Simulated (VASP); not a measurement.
# SiO2 in VASP: notebook

The runs below take SiO2 through single point, relaxation of cell and atoms, with PBE, LDA.

Program: VASP 6.6.1. These are calculated values, not measurements. Logs are shortened: lines on timing, memory, paths and dates and some standing lists are left out, and cuts for length are marked.

### Step 1. The cell of the first run

Symmetry: Fddd, No. 70, orthorhombic system. The conventional cell has a = 4.719 Å, b = 9.433 Å, c = 14.726 Å, α = 90.00°, β = 90.00°, γ = 90.00°. Si (site symmetry 2) has 4 O at 1.60 to 1.62 Å within 2.1 Å. Within 2.2 Å of O (site symmetry 2) lie 2 Si at 1.62 Å. Within 2.1 Å of O (site symmetry -1) lie 2 Si at 1.60 Å.

### Step 2. Single point, PBE

The input, INCAR:

```
  ALGO = Normal
  EDIFF = 1E-6
  ENCUT = 520
  GGA = PE
  ISIF = 2
  ISMEAR = -1
  LASPH = T
  LCHARG = F
  LREAL = F
  LWAVE = F
  NBANDS = 44
  NELM = 80
  PREC = Accurate
  SIGMA = 0.05
```

The input, KPOINTS:

```
k-points
0
Gamma
  7 7 7
```

The input, POSCAR:

```
SiO2
1.0
    0.0000000000      4.7162571100      7.3627753715
    2.3595806657      0.0000000000      7.3627753715
    2.3595806657      4.7162571100      0.0000000000
Si O
4 8
Direct
    0.9367689200      0.9367689200      0.5632310800
    0.6867689200      0.6867689200      0.3132310800
    0.3132310800      0.3132310800      0.6867689200
    0.5632310800      0.5632310800      0.9367689200
    0.0634396000      0.4365604000      0.0634396000
    0.4365604000      0.0634396000      0.4365604000
    0.8134396000      0.1865604000      0.8134396000
    0.1865604000      0.8134396000      0.1865604000
    0.1250000000      0.6250000000      0.6250000000
    0.6250000000      0.6250000000      0.6250000000
    0.6250000000      0.6250000000      0.1250000000
    0.6250000000      0.1250000000      0.6250000000
```

Potentials or basis: VASP PAW PBE potentials, release 64 (Si, O).

Run with:

```
cat potpaw_PBE.64/Si/POTCAR potpaw_PBE.64/O/POTCAR > POTCAR
mpirun -np 1 vasp_std > vasp.out
```

OUTCAR:

```text
EDIFF = 1E-6
   ENCUT = 520
   GGA = PE
   ISIF = 2
   ISMEAR = -1
   LASPH = T
   LREAL = F
   NELM = 80
   PREC = Accurate

 ion  position               nearest neighbor table
   1  0.937  0.937  0.563-   9 1.60  12 1.60   7 1.62   8 1.62   4 3.01   4 3.01
   2  0.687  0.687  0.313-  10 1.60  11 1.60   5 1.62   6 1.62   3 3.01   3 3.01
   3  0.313  0.313  0.687-   9 1.60  12 1.60   5 1.62   6 1.62   2 3.01   2 3.01
   4  0.563  0.563  0.937-  10 1.60  11 1.60   7 1.62   8 1.62   1 3.01   1 3.01
   5  0.063  0.437  0.063-   3 1.62   2 1.62
   6  0.437  0.063  0.437-   3 1.62   2 1.62
   7  0.813  0.187  0.813-   1 1.62   4 1.62
   8  0.187  0.813  0.187-   1 1.62   4 1.62
   9  0.125  0.625  0.625-   1 1.60   3 1.60
  10  0.625  0.625  0.625-   2 1.60   4 1.60
  11  0.625  0.625  0.125-   2 1.60   4 1.60
  12  0.625  0.125  0.625-   1 1.60   3 1.60

  LATTYP: Found a face centered orthorhombic cell.
 ALAT       =     4.7191613314
 B/A-ratio  =     1.9987691790
 C/A-ratio  =     3.1203745134

  Lattice vectors:

 A1 = (   0.0000000000,   4.7162571100,   7.3627753715)
 A2 = (   2.3595806657,   0.0000000000,   7.3627753715)
 A3 = (   2.3595806657,   4.7162571100,   0.0000000000)

Analysis of symmetry for initial positions (statically):
=====================================================================
 Subroutine PRICEL returns:
 Original cell was already a primitive cell.

 Routine SETGRP: Setting up the symmetry group for a
 face centered orthorhombic supercell.

 Subroutine GETGRP returns: Found  8 space group operations
 (whereof  4 operations were pure point group operations)
 out of a pool of  8 trial point group operations.

The static configuration has the point symmetry D_2 .
 The point group associated with its full space group is D_2h.

Analysis of symmetry for dynamics (positions and initial velocities):
=====================================================================
 Subroutine PRICEL returns:
 Original cell was already a primitive cell.

 Routine SETGRP: Setting up the symmetry group for a
 face centered orthorhombic supercell.

 Subroutine GETGRP returns: Found  8 space group operations
 (whereof  4 operations were pure point group operations)
 out of a pool of  8 trial point group operations.

The dynamic configuration has the point symmetry D_2 .
 The point group associated with its full space group is D_2h.

 Subroutine INISYM returns: Found  8 space group operations
 (whereof  4 operations are pure point group operations),
 and found     1 'primitive' translations

----------------------------------------------------------------------------------------

                                     Primitive cell

  volume of cell :     163.8717

  direct lattice vectors                    reciprocal lattice vectors
     0.000000000  4.716257110  7.362775371    -0.211902058  0.106016273  0.067909175
     2.359580666  0.000000000  7.362775371     0.211902058 -0.106016273  0.067909175
     2.359580666  4.716257110  0.000000000     0.211902058  0.106016273 -0.067909175

  length of vectors
     8.743771629  7.731628683  5.273585312     0.246482430  0.246482430  0.246482430

  position of ions in fractional coordinates (direct lattice)
     0.936768920  0.936768920  0.563231080
     0.686768920  0.686768920  0.313231080
     0.313231080  0.313231080  0.686768920
     0.563231080  0.563231080  0.936768920
     0.063439600  0.436560400  0.063439600
     0.436560400  0.063439600  0.436560400
     0.813439600  0.186560400  0.813439600
     0.186560400  0.813439600  0.186560400
     0.125000000  0.625000000  0.625000000
     0.625000000  0.625000000  0.625000000
     0.625000000  0.625000000  0.125000000
     0.625000000  0.125000000  0.625000000

  ion indices of the primitive-cell ions
   primitive index   ion index
                 1           1
                 2           2
                 3           3
                 4           4
                 5           5
                 6           6
                 7           7
                 8           8
                 9           9
                10          10
                11          11
                12          12

----------------------------------------------------------------------------------------

 KPOINTS: k-points

Automatic generation of k-mesh.
 Grid dimensions read from file:
 generate k-points for:    7    7    7

 Generating k-lattice:

  Cartesian coordinates                     Fractional coordinates (reciprocal lattice)
    -0.030271723  0.015145182  0.009701311     0.142857143  0.000000000  0.000000000
     0.030271723 -0.015145182  0.009701311     0.000000000  0.142857143  0.000000000
     0.030271723  0.015145182 -0.009701311     0.000000000  0.000000000  0.142857143

  Length of vectors
     0.035211776  0.035211776  0.035211776

  Shift w.r.t. Gamma in fractional coordinates (k-lattice)
     0.000000000  0.000000000  0.000000000

 Subroutine IBZKPT returns following result:
 ===========================================

 Found     64 irreducible k-points:

 Following reciprocal coordinates:
            Coordinates               Weight
  0.000000  0.000000  0.000000      1.000000
  0.142857  0.000000 -0.000000      8.000000
  0.285714  0.000000 -0.000000      8.000000
  0.428571 -0.000000 -0.000000      8.000000
  0.142857  0.142857  0.000000      2.000000
  0.285714  0.142857 -0.000000      8.000000
[... 16 lines left out ...]
  0.000000  0.142857  0.142857      2.000000
  0.285714  0.142857  0.142857      4.000000
 [... further k-points ...]
   k-points           NKPTS =     64   k-points in BZ     NKDIM =     64   number of bands    NBANDS=     44
   number of dos      NEDOS =    301   number of ions     NIONS =     12
   total plane-waves  NPLWV = 168000
   dimension x,y,z NGX =    70 NGY =   60 NGZ =   40
   dimension x,y,z NGXF=   140 NGYF=  120 NGZF=   80
   ions per type =               4   8
   NGX,Y,Z   is equivalent  to a cutoff of  13.31, 12.90, 12.61 a.u.
   NGXF,Y,Z  is equivalent  to a cutoff of  26.62, 25.80, 25.22 a.u.
 SYSTEM =  unknown system
   PREC   = accura    normal or accurate (medium, high low for compatibility)
   ISTART =      0    job   : 0-new  1-cont  2-samecut
   ICHARG =      2    charge: 1-file 2-atom 10-const
   ISPIN  =      1    spin polarized calculation?
   LNONCOLLINEAR =      F non collinear calculations
   LSORBIT =      F    spin-orbit coupling
   LASPH  =      T    aspherical Exc in radial PAW
   ENCUT  =  520.0 eV  38.22 Ry    6.18 a.u.  16.26 14.38  9.81*2*pi/ulx,y,z
   NELM   =     80;   NELMIN=  2; NELMDL= -5     # of ELM steps
   EDIFF  = 0.1E-05   stopping-criterion for ELM
   LREAL  =      F    real-space projection
   EDIFFG = 0.1E-04   stopping-criterion for IOM
   NSW    =      0    number of steps for IOM
   IBRION =     -1    ionic relax: 0-MD 1-quasi-New 2-CG
   NFREE  =      0    steps in history (QN), initial steepest desc. (CG)
   ISIF   =      2    stress and relaxation
   ISYM   =      2    0-nonsym 1-usesym 2-fastsym
   POTIM  = 0.5000    time-step for ionic-motion
   TEBEG  =    0.0;   TEEND  =   0.0 temperature during run
   PSTRESS=    0.0 pullay stress
   NELECT =      64.0000    total number of electrons
   NUPDOWN=      -1.0000    fix difference up-down
   EMIN   =  10.00;   EMAX   =-10.00  energy-range for DOS
   EFERMI =   0.00;   METHOD = LEGACY
   ISMEAR =    -1;   SIGMA  =   0.05  broadening in eV -4-tet -1-fermi 0-gaus
   EFERMI_NEDOS =   21; number of points for ismear=-14 and -15
   IALGO  =     38    algorithm
   IMIX   =      4    mixing-type and parameters
     AMIX     =   0.40;   BMIX     =  1.00
     AMIX_MAG =   1.60;   BMIX_MAG =  1.00
  volume/ion in A,a.u.               =      13.66        92.16
  Fermi-wavevector in a.u.,A,eV,Ry     =   1.196649  2.261339 19.483127  1.431969
  Thomas-Fermi vector in A             =   2.332584
   LORBIT       =      0    0 simple, 1 ext, 2 COOP (PROOUT), +10 PAW based schemes
   GGA     = PE    functional components
   LHFCALC =     F    Hartree Fock is set to
   AEXX    =    0.0000 exact exchange contribution
   IVDW    =     0    specifies the selected vdW correction
   LEPSILON=     F    determine dielectric tensor
   LRPA    =     F    only Hartree local field effects (RPA)
 non-spin polarized calculation
  energy-cutoff  :      520.00
  volume of cell :      163.87
 maximum number of plane-waves:      4437
 NGX is ok and might be reduce to    70
   NGX = 33   NGY = 29   NGZ = 19

 number of electron      64.0000006 magnetization

 Free energy of the ion-electron system (eV)
  ---------------------------------------------------
  ext. energy  EPLUGINS =         0.00000000
  ---------------------------------------------------
  free energy    TOTEN  =       -94.69344407 eV

  energy without entropy =      -94.69344407  energy(sigma->0) =      -94.69344407

 E-fermi :   1.5793     XC(G=0):  -8.7093

 val. band max:        0.4818041885   @ k =   0.0000   0.0000   0.0000
 cond. band min:       6.2622555510   @ k =   0.0000   0.0000   0.0000
 fundamental gap:      5.7804513625
 Fermi energy:         1.5792566570

 k-point     1 :       0.0000    0.0000    0.0000
  band No.  band energies     occupation
      1     -18.9549      2.00000
      2     -18.0331      2.00000
      3     -18.0117      2.00000
      4     -16.9521      2.00000
      5     -16.9086      2.00000
      6     -16.8047      2.00000
[... 36 lines left out ...]
     43      12.4099      0.00000
     44      12.8804      0.00000
[... 1040 lines left out ...]
      4     -16.9951      2.00000
      5     -16.9405      2.00000
      6     -16.8281      2.00000
[... 36 lines left out ...]
     43      12.2348      0.00000
     44      12.7401      0.00000

 [... further k-points ...]

------------------------ aborting loop because EDIFF is reached ----------------------------------------

  FORCE on cell =-STRESS in cart. coord.  units (eV):
  Direction    XX          YY          ZZ          XY          YZ          ZX
  --------------------------------------------------------------------------------------
  -------------------------------------------------------------------------------------
  Total        5.2110372      5.2414388      5.2358410      0.0000000      0.0000000      0.0000000
  in kB       50.9484422     51.2456790     51.1909493      0.0000000      0.0000000      0.0000000
  external PRESSURE =      51.1283568 kB  Pullay stress =       0.0000000 kB

 VOLUME and BASIS-vectors are now :
 -----------------------------------------------------------------------------
  energy-cutoff  :      520.00
  volume of cell :      163.87
      direct lattice vectors                 reciprocal lattice vectors
     0.000000000  4.716257110  7.362775371    -0.211902058  0.106016273  0.067909175
     2.359580666  0.000000000  7.362775371     0.211902058 -0.106016273  0.067909175
     2.359580666  4.716257110  0.000000000     0.211902058  0.106016273 -0.067909175

 POSITION                                       TOTAL-FORCE (eV/Angst)
 -----------------------------------------------------------------------------------
      3.53937      7.07439     13.79444         0.000000     -0.000000      0.032026
      2.35958      4.71626     10.11305         0.000000      0.000000      0.032026
      2.35958      4.71626      4.61250         0.000000      0.000000     -0.032026
      3.53937      7.07439      8.29389         0.000000     -0.000000     -0.032026
      1.17979      0.59839      3.68139        -0.000000      0.367224     -0.000000
      1.17979      4.11786      3.68139        -0.000000     -0.367224     -0.000000
      2.35958      7.67278      7.36278         0.000000      0.367224     -0.000000
      2.35958      1.75973      7.36278         0.000000     -0.367224     -0.000000
      2.94948      3.53719      5.52208         0.000000      0.000000     -0.000000
      2.94948      5.89532      9.20347         0.000000     -0.000000      0.000000
      1.76969      3.53719      9.20347        -0.000000     -0.000000     -0.000000
      1.76969      5.89532      5.52208         0.000000     -0.000000     -0.000000
 -----------------------------------------------------------------------------------
    total drift:                               -0.000000     -0.000000     -0.000000

  FREE ENERGIE OF THE ION-ELECTRON SYSTEM (eV)
  ---------------------------------------------------
  free  energy   TOTEN  =       -94.6934440671 eV

  energy  without entropy=      -94.6934440671  energy(sigma->0) =      -94.69344407
```

Run time: 19 min. Hardware: 1 thread of AMD EPYC 7R43 (Zen 3), shared host; peak memory 0.57 GiB.

Results:

- Free energy: -94.6934 eV
- Pressure: 5.1 GPa
- Largest force: 0.367 eV/Å
- Band gap on the k mesh: 5.78 eV

Forces in eV/Å, atoms in the order of the input:
```
Si   0.000  0.000  0.032
Si   0.000  0.000  0.032
Si   0.000  0.000 -0.032
Si   0.000  0.000 -0.032
O    0.000  0.367  0.000
O    0.000 -0.367  0.000
O    0.000  0.367  0.000
O    0.000 -0.367  0.000
O    0.000  0.000  0.000
O    0.000  0.000  0.000
O    0.000  0.000  0.000
O    0.000  0.000  0.000
```

Levels at points of the mesh, in eV from the valence-band top:
```
           k point  band 30  band 31  band 32  band 33  band 34  band 35
(0.00, 0.00, 0.00)    -0.44    -0.04     0.00     5.78     8.31     8.39
```

Caveat: the cell stands under pressure. A k mesh can miss the band edges.

### Step 3. Single point, PBE (atoms moved at random)

The input, INCAR:

```
SYSTEM = SiO2
  ALGO = Normal
  EDIFF = 1E-7
  ENCUT = 520
  GGA = PE
  ISIF = 2
  ISMEAR = -1
  KPAR = 4
  LASPH = .TRUE.
  LCHARG = .FALSE.
  LREAL = .FALSE.
  LWAVE = .FALSE.
  NBANDS = 44
  NELM = 100
  PREC = Accurate
  SIGMA = 0.05
```

The input, KPOINTS:

```
k-points
0
G
  7 7 7
  0 0 0
```

The input, POSCAR:

```
SiO2
1.0
    0.0000000000      4.7162571100      7.3627753715
    2.3595806657      0.0000000000      7.3627753715
    2.3595806657      4.7162571100      0.0000000000
Si O
4 8
Direct
    0.9254750000      0.9489800000      0.5690880000
    0.6886200000      0.6824660000      0.3051610000
    0.3220670000      0.3115050000      0.6805030000
    0.5557400000      0.5703690000      0.9411900000
    0.0592750000      0.4450990000      0.0693760000
    0.4426290000      0.0545600000      0.4285960000
    0.8049930000      0.1858370000      0.8216610000
    0.1731630000      0.8168420000      0.1927490000
    0.1142410000      0.6360090000      0.6362250000
    0.6257380000      0.6197140000      0.6321650000
    0.6325690000      0.6185900000      0.1227050000
    0.6330260000      0.1180910000      0.6242940000
```

Potentials or basis: VASP PAW PBE potentials, release 64 (Si, O).

Run with:

```
cat potpaw_PBE.64/Si/POTCAR potpaw_PBE.64/O/POTCAR > POTCAR
mpirun -np 4 vasp_std > vasp.out
```

It took 13 min on 4 MPI ranks of Oxide Virtual Turin-like, shared host; peak memory 1 GiB.

The run converged. Its results:

| Property | Result |
| --- | --- |
| Free energy | -94.1424 eV |
| Pressure | 5.6 GPa |
| Largest force | 3.235 eV/Å |
| Band gap on the k mesh | 5.58 eV |

Forces in eV/Å, atoms in the order of the input:
```
Si  -1.731  2.185 -0.286
Si   1.093  2.915  0.877
Si   0.445 -0.851 -1.874
Si   0.316  1.090 -2.050
O   -1.256  0.161  0.383
O    1.886  0.059  1.299
O    2.253  0.613  1.990
O   -1.623 -0.028  1.863
O   -0.568  0.423 -0.133
O   -1.080 -2.237  1.579
O   -0.849 -1.941 -1.867
O    1.114 -2.389 -1.781
```

Stress tensor (GPa, compression positive):
```
 4.01  0.38 -0.05
 0.38  7.37  3.13
-0.05  3.13  5.49
```

Levels at points of the mesh, in eV from the valence-band top:
```csv
k point,band 28,band 29,band 30,band 31,band 32,band 33,band 34,band 35,band 36,band 37
"(0.00, 0.00, 0.00)",-0.87,-0.75,-0.56,-0.20,0.00,5.58,7.96,8.20,8.59,8.69
```

Caveat: the cell differs from its parent crystal (atoms moved at random); the cell stands under pressure; forces of over 1 eV/Å act on the atoms, so gaps and moduli don't describe the material at rest. A k mesh can miss the band edges.

[end of part 1 of 2]
